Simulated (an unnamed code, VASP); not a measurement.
**Ca in VASP and in the unnamed code**

```xyz
3
Lattice="6.2706 0.0000 0.0000 -3.1353 5.4305 0.0000 0.0000 0.0000 3.8439" Properties=species:S:1:pos:R:3 pbc="T T T"
Ca    0.0000    0.0000    0.0000
Ca    0.0000    3.6203    1.9219
Ca    3.1353    1.8102    1.9219
```

Alike in both runs: task relaxation of cell and atoms; functional r2SCAN; k mesh 6 × 6 × 8; occupations fermi-dirac, width 0.1 eV; no spin polarisation.

|  | VASP | unnamed code |
| --- | --- | --- |
| version | VASP 6.6.1 | unnamed code |
| potentials or method | VASP PAW PBE potentials, release 64 (Ca_sv) | plane waves (500 eV) with PAW, scalar-relativistic |
| plane-wave cutoff (eV) | 550 | 500 |
| valence electrons in the cell | 30 | 30 |

|  | VASP | unnamed code | unnamed code less VASP |
| --- | --- | --- | --- |
| relaxed volume (Å³/atom) | 43.82 | 43.60 | -0.221 |
| relaxed length of the cell vector where the two differ most in proportion (Å) | 3.775 | 3.764 | -0.0101 |

VASP's potentials were made for PBE, not for r2SCAN.

Time and hardware:

- unnamed code: 73 s of wall time on 1 thread of an Intel Xeon Platinum 8259CL (Skylake/Cascade Lake), started by `dft run input.yaml --threads 1 --pin off --max-ram 3584MiB --backend cpu --events-out ev --progress --plain --runs-dir out`.

Each time is that of a single run on a host shared with other jobs, which can slow it. The unnamed code's time covers its whole relaxation, of 4 steps. The unnamed code was a development build.
